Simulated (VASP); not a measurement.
# AsRu3 (P6/mmm) in VASP: notebook

The runs below take AsRu3 through relaxation of cell and atoms, single point, with PBE.

Program: VASP 6.6.1. These are calculated values, not measurements. Logs are shortened: lines on timing, memory, paths and dates and some standing lists are left out, and cuts for length are marked.

## 1. The cell of the first run

It takes space group P6/mmm (No. 191, hexagonal). The conventional cell has a = 4.089 Å, b = 4.089 Å, c = 4.316 Å, α = 90.00°, β = 90.00°, γ = 120.00°. Within 2.9 Å of As (site symmetry 6/mmm) lie 8 Ru at 2.16 to 2.36 Å. Within 2.9 Å of Ru (site symmetry 6/mmm) lie 2 As at 2.16 Å. Within 3.2 Å of Ru (site symmetry -6m2) lie 3 As at 2.36 Å and 9 Ru at 2.36 to 3.20 Å.

## 2. Relaxation of cell and atoms, PBE

INCAR reads:

```
ALGO = Normal
EDIFF = 1E-7
EDIFFG = -0.04
ENCUT = 500
GGA = PE
GGA_COMPAT = False
IBRION = 2
ISIF = 3
ISMEAR = 0
LASPH = True
LCHARG = False
LREAL = False
LWAVE = False
NELM = 120
NELMIN = 4
NSW = 90
PREC = Accurate
SIGMA = 0.1
```

KPOINTS reads:

```
k-points
0
Gamma
  6 6 4
```

POSCAR reads:

```
AsRu3
1.0
    4.0889883498      0.0000000000      0.0000000000
   -2.0444941749      3.5411677868      0.0000000000
    0.0000000000      0.0000000000      4.3155028846
As Ru
1 3
Direct
    0.0000000000      0.0000000000      0.0000000000
    0.0000000000      0.0000000000      0.5000000000
    0.3333333333      0.6666666667      0.0000000000
    0.6666666667      0.3333333333      0.0000000000
```

Potentials or basis: VASP PAW PBE potentials, release 64 (As, Ru_pv).

Started as:

```console
$ cat potpaw_PBE.64/As/POTCAR potpaw_PBE.64/Ru_pv/POTCAR > POTCAR
$ mpirun -np 1 vasp_std > vasp.out
```

OUTCAR:

```text
EDIFF = 1E-7
   EDIFFG = -0.04
   ENCUT = 500
   GGA = PE
   IBRION = 2
   ISIF = 3
   ISMEAR = 0
   LASPH = True
   LREAL = False
   NELM = 120
   NELMIN = 4
   NSW = 90
   PREC = Accurate

 ion  position               nearest neighbor table
   1  0.000  0.000  0.000-   2 2.16   2 2.16   4 2.36   3 2.36   4 2.36   3 2.36   4 2.36   3 2.36

   2  0.000  0.000  0.500-   1 2.16   1 2.16   4 3.20   3 3.20   3 3.20   4 3.20   4 3.20   4 3.20
                             3 3.20   3 3.20   4 3.20   4 3.20   3 3.20   3 3.20
   3  0.333  0.667  0.000-   1 2.36   4 2.36   4 2.36   1 2.36   1 2.36   4 2.36   2 3.20   2 3.20
                             2 3.20   2 3.20   2 3.20   2 3.20
   4  0.667  0.333  0.000-   3 2.36   1 2.36   3 2.36   1 2.36   1 2.36   3 2.36   2 3.20   2 3.20
                             2 3.20   2 3.20   2 3.20   2 3.20

  LATTYP: Found a hexagonal cell.
 ALAT       =     4.0889883498
 C/A-ratio  =     1.0553962290

  Lattice vectors:

 A1 = (   4.0889883498,   0.0000000000,   0.0000000000)
 A2 = (  -2.0444941749,   3.5411677868,   0.0000000000)
 A3 = (   0.0000000000,   0.0000000000,   4.3155028846)

Analysis of symmetry for initial positions (statically):
=====================================================================
 Subroutine PRICEL returns:
 Original cell was already a primitive cell.

 Routine SETGRP: Setting up the symmetry group for a
 hexagonal supercell.

 Subroutine GETGRP returns: Found 24 space group operations
 (whereof 24 operations were pure point group operations)
 out of a pool of 24 trial point group operations.

The static configuration has the point symmetry D_6h.

Analysis of symmetry for dynamics (positions and initial velocities):
=====================================================================
 Subroutine PRICEL returns:
 Original cell was already a primitive cell.

 Routine SETGRP: Setting up the symmetry group for a
 hexagonal supercell.

 Subroutine GETGRP returns: Found 24 space group operations
 (whereof 24 operations were pure point group operations)
 out of a pool of 24 trial point group operations.

The dynamic configuration has the point symmetry D_6h.

 Subroutine INISYM returns: Found 24 space group operations
 (whereof 24 operations are pure point group operations),
 and found     1 'primitive' translations

----------------------------------------------------------------------------------------

                                     Primitive cell

  volume of cell :      62.4876

  direct lattice vectors                    reciprocal lattice vectors
     4.088988350  0.000000000  0.000000000     0.244559269  0.141196360  0.000000000
    -2.044494175  3.541167787  0.000000000     0.000000000  0.282392719  0.000000000
     0.000000000  0.000000000  4.315502885     0.000000000  0.000000000  0.231722705

  length of vectors
     4.088988350  4.088988350  4.315502885     0.282392719  0.282392719  0.231722705

  position of ions in fractional coordinates (direct lattice)
     0.000000000  0.000000000  0.000000000
     0.000000000  0.000000000  0.500000000
     0.333333333  0.666666667  0.000000000
     0.666666667  0.333333333  0.000000000

  ion indices of the primitive-cell ions
   primitive index   ion index
                 1           1
                 2           2
                 3           3
                 4           4

----------------------------------------------------------------------------------------

 KPOINTS: k-points

Automatic generation of k-mesh.
 Grid dimensions read from file:
 generate k-points for:    6    6    4

 Generating k-lattice:

  Cartesian coordinates                     Fractional coordinates (reciprocal lattice)
     0.040759878  0.023532727  0.000000000     0.166666667  0.000000000  0.000000000
     0.000000000  0.047065453  0.000000000     0.000000000  0.166666667  0.000000000
     0.000000000  0.000000000  0.057930676     0.000000000  0.000000000  0.250000000

  Length of vectors
     0.047065453  0.047065453  0.057930676

  Shift w.r.t. Gamma in fractional coordinates (k-lattice)
     0.000000000  0.000000000  0.000000000

 Subroutine IBZKPT returns following result:
 ===========================================

 Found     21 irreducible k-points:

 Following reciprocal coordinates:
            Coordinates               Weight
  0.000000  0.000000  0.000000      1.000000
  0.166667  0.000000  0.000000      6.000000
  0.333333  0.000000  0.000000      6.000000
  0.500000  0.000000  0.000000      3.000000
  0.166667  0.166667  0.000000      6.000000
  0.333333  0.166667  0.000000     12.000000
[... 13 lines left out ...]
  0.333333  0.166667  0.500000     12.000000
  0.333333  0.333333  0.500000      2.000000
   k-points           NKPTS =     21   k-points in BZ     NKDIM =     21   number of bands    NBANDS=     28
   number of dos      NEDOS =    301   number of ions     NIONS =      4
   total plane-waves  NPLWV =  28800
   dimension x,y,z NGX =    30 NGY =   30 NGZ =   32
   dimension x,y,z NGXF=    60 NGYF=   60 NGZF=   64
   ions per type =               1   3
   NGX,Y,Z   is equivalent  to a cutoff of  12.20, 12.20, 12.33 a.u.
   NGXF,Y,Z  is equivalent  to a cutoff of  24.39, 24.39, 24.65 a.u.
 SYSTEM =  unknown system
   PREC   = accura    normal or accurate (medium, high low for compatibility)
   ISTART =      0    job   : 0-new  1-cont  2-samecut
   ICHARG =      2    charge: 1-file 2-atom 10-const
   ISPIN  =      1    spin polarized calculation?
   LNONCOLLINEAR =      F non collinear calculations
   LSORBIT =      F    spin-orbit coupling
   LASPH  =      T    aspherical Exc in radial PAW
   ENCUT  =  500.0 eV  36.75 Ry    6.06 a.u.   7.46  7.46  7.87*2*pi/ulx,y,z
   NELM   =    120;   NELMIN=  4; NELMDL= -5     # of ELM steps
   EDIFF  = 0.1E-06   stopping-criterion for ELM
   LREAL  =      F    real-space projection
   EDIFFG = -.4E-01   stopping-criterion for IOM
   NSW    =     90    number of steps for IOM
   IBRION =      2    ionic relax: 0-MD 1-quasi-New 2-CG
   NFREE  =      1    steps in history (QN), initial steepest desc. (CG)
   ISIF   =      3    stress and relaxation
   ISYM   =      2    0-nonsym 1-usesym 2-fastsym
   POTIM  = 0.5000    time-step for ionic-motion
   TEBEG  =    0.0;   TEEND  =   0.0 temperature during run
   PSTRESS=    0.0 pullay stress
   NELECT =      47.0000    total number of electrons
   NUPDOWN=      -1.0000    fix difference up-down
   EMIN   =  10.00;   EMAX   =-10.00  energy-range for DOS
   EFERMI =   0.00;   METHOD = LEGACY
   ISMEAR =     0;   SIGMA  =   0.10  broadening in eV -4-tet -1-fermi 0-gaus
   EFERMI_NEDOS =   21; number of points for ismear=-14 and -15
   IALGO  =     38    algorithm
   IMIX   =      4    mixing-type and parameters
     AMIX     =   0.40;   BMIX     =  1.00
     AMIX_MAG =   1.60;   BMIX_MAG =  1.00
  volume/ion in A,a.u.               =      15.62       105.42
  Fermi-wavevector in a.u.,A,eV,Ry     =   1.488822  2.813466 30.158561  2.216592
  Thomas-Fermi vector in A             =   2.601808
   LORBIT       =      0    0 simple, 1 ext, 2 COOP (PROOUT), +10 PAW based schemes
   GGA     = PE    functional components
   LHFCALC =     F    Hartree Fock is set to
   AEXX    =    0.0000 exact exchange contribution
   IVDW    =     0    specifies the selected vdW correction
   LEPSILON=     F    determine dielectric tensor
   LRPA    =     F    only Hartree local field effects (RPA)
 conjugate gradient relaxation of ions
 non-spin polarized calculation
 Gauss-broadening in eV      SIGMA  =   0.10
  energy-cutoff  :      500.00
  volume of cell :       62.49
 maximum number of plane-waves:      1648
 NGX is ok and might be reduce to    30

--------------------------------------- Ionic step        1  -------------------------------------------

 number of electron      46.9999992 magnetization

 Free energy of the ion-electron system (eV)
  ---------------------------------------------------
  ext. energy  EPLUGINS =         0.00000000
  ---------------------------------------------------
  free energy    TOTEN  =       -26.10322853 eV

  energy without entropy =      -26.06673338  energy(sigma->0) =      -26.08498095

 E-fermi :  10.0595     XC(G=0): -12.4487

 val. band max:       10.0495557612   @ k =   0.1667   0.0000   0.5000
 cond. band min:      10.0713147507   @ k =   0.5000   0.0000   0.0000
 fundamental gap:      0.0217589895
 Fermi energy:        10.0595270954

 k-point     1 :       0.0000    0.0000    0.0000
  band No.  band energies     occupation
      1     -33.9903      2.00000
      2     -33.9903      2.00000
      3     -33.0552      2.00000
      4     -32.8443      2.00000
      5     -32.8443      2.00000
      6     -32.7196      2.00000
[... 675 lines left out ...]
  energy  without entropy=      -26.0667333767  energy(sigma->0) =      -26.08498095

--------------------------------------- Ionic step        2  -------------------------------------------

 number of electron      47.0000005 magnetization

 E-fermi :   3.3035     XC(G=0):  -9.4677

 val. band max:        3.2983913771   @ k =   0.3333   0.3333   0.0000
 cond. band min:       3.3092343249   @ k =   0.0000   0.0000   0.5000
 fundamental gap:      0.0108429478
 Fermi energy:         3.3034970335

 k-point     1 :       0.0000    0.0000    0.0000
  band No.  band energies     occupation
      1     -38.9936      2.00000
      2     -38.9936      2.00000
      3     -38.8426      2.00000
      4     -38.8426      2.00000
      5     -38.7227      2.00000
      6     -38.6905      2.00000
[... 827 lines left out ...]
  energy  without entropy=      -27.6153853057  energy(sigma->0) =      -27.63864022

--------------------------------------- Ionic step        7  -------------------------------------------

 number of electron      47.0000029 magnetization

 Free energy of the ion-electron system (eV)
  ---------------------------------------------------
  ext. energy  EPLUGINS =         0.00000000
  ---------------------------------------------------
  free energy    TOTEN  =       -27.66943372 eV

  energy without entropy =      -27.62285639  energy(sigma->0) =      -27.64614505

 E-fermi :   7.4486     XC(G=0): -11.4286

 val. band max:        7.4476458114   @ k =   0.1667   0.0000   0.5000
 cond. band min:       7.4546667225   @ k =   0.1667   0.0000   0.5000
 fundamental gap:      0.0070209111
 Fermi energy:         7.4485997722

 k-point     1 :       0.0000    0.0000    0.0000
  band No.  band energies     occupation
      1     -35.8684      2.00000
      2     -35.8684      2.00000
      3     -35.2467      2.00000
      4     -35.2074      2.00000
      5     -35.2074      2.00000
      6     -35.0732      2.00000
[... 671 lines left out ...]
  FREE ENERGIE OF THE ION-ELECTRON SYSTEM (eV)
  ---------------------------------------------------
  free  energy   TOTEN  =       -27.6694337203 eV

  energy  without entropy=      -27.6228563879  energy(sigma->0) =      -27.64614505

 reached required accuracy - stopping structural energy minimisation
```

It took 4.6 min on 1 thread of Intel Xeon 8481C, shared host; peak memory 0.19 GiB.

Results:

```
Free energy                           : -27.6694 eV
Relaxed volume                        : 18.87 Å³/atom
Relaxed cell                          : a = 4.359 Å, b = 4.359 Å, c = 4.587 Å, α = 90.00°, β = 90.00°, γ = 120.00°
Space group after relaxing (to 0.1 Å) : P6/mmm (No. 191)
Pressure after relaxing               : 0.0 GPa
Band gap on the k mesh                : zero (an odd number of electrons rules out a gap without spin polarisation)
```

Final structure:
```xyz
4
Lattice="4.3591 0.0000 0.0000 -2.1796 3.7751 0.0000 0.0000 0.0000 4.5872" Properties=species:S:1:pos:R:3 pbc="T T T"
As    0.0000    0.0000    0.0000
Ru    0.0000    0.0000    2.2936
Ru    0.0000    2.5167    0.0000
Ru    2.1796    1.2584    0.0000
```

Levels at points of the mesh, in eV from the Fermi level:
```csv
k point,band 19,band 20,band 21,band 22,band 23,band 24,band 25,band 26,band 27,band 28
"(0.00, 0.00, 0.00)",-2.45,-2.21,-2.21,-0.82,-0.82,-0.31,0.37,0.37,2.97,4.60
"(0.50, 0.00, 0.00)",-1.53,-0.93,-0.92,-0.58,-0.28,0.02,0.06,0.09,0.30,0.68
"(0.00, 0.00, 0.50)",-2.08,-0.82,-0.82,-0.60,-0.60,-0.18,-0.18,-0.02,1.29,5.72
"(0.50, 0.00, 0.50)",-1.86,-0.84,-0.74,-0.52,-0.50,0.04,0.46,1.24,1.28,1.61
```

Caveat: the k points lie up to 0.34 Å⁻¹ apart in the final cell, too coarse for converged energies and pressures of a metal; the volume moved by over 15 % at a fixed basis, so the end points are rough.

## 3. Single point, PBE

This run uses another cell than the first one, of 18.87 Å³/atom.

INCAR reads:

```
SYSTEM = AsRu3
PREC = Accurate ; ENCUT = 500
EDIFF = 1E-6 ; ISMEAR = 0
SIGMA = 0.1 ; LREAL = .FALSE.
LASPH = .TRUE. ; NELM = 120
ALGO = Normal ; ISIF = 2
LWAVE = .FALSE. ; LCHARG = .FALSE.
GGA = PE ; NBANDS = 32
GGA_COMPAT = .FALSE.
```

KPOINTS reads:

```
regular mesh
0
G
  12 12 10
  0 0 0
```

POSCAR reads:

```
AsRu3
1.0
    4.3583781003      0.0000000000      0.0000000000
   -2.1791890501      3.7744661541      0.0000000000
    0.0000000000      0.0000000000      4.5872958882
As Ru
1 3
Direct
    0.0000000000      0.0000000000      0.0000000000
    0.0000000000      0.0000000000      0.5000000000
    0.3333333333      0.6666666667      0.0000000000
    0.6666666667      0.3333333333      0.0000000000
```

Potentials or basis: VASP PAW PBE potentials, release 64 (As, Ru_pv).

Started as:

```console
$ cat potpaw_PBE.64/As/POTCAR potpaw_PBE.64/Ru_pv/POTCAR > POTCAR
$ mpirun -np 1 vasp_std > vasp.out
```

It took 5.6 min on 1 thread of Intel Xeon (Emerald Rapids), shared host; peak memory 0.33 GiB.

Results (log left out):

* Free energy: -27.6854 eV
* Pressure: 0.2 GPa
* Band gap on the k mesh: zero (an odd number of electrons rules out a gap without spin polarisation)

Levels at points of the mesh, in eV from the Fermi level:
| k point | band 21 | band 22 | band 23 | band 24 | band 25 | band 26 |
| --- | --- | --- | --- | --- | --- | --- |
| (0.00, 0.00, 0.00) | -2.19 | -0.82 | -0.82 | -0.29 | 0.39 | 0.39 |
| (0.50, 0.00, 0.00) | -0.91 | -0.56 | -0.26 | 0.03 | 0.07 | 0.10 |
| (0.00, 0.00, 0.50) | -0.81 | -0.58 | -0.58 | -0.18 | -0.18 | -0.01 |
| (0.50, 0.00, 0.50) | -0.74 | -0.51 | -0.49 | 0.05 | 0.47 | 1.25 |
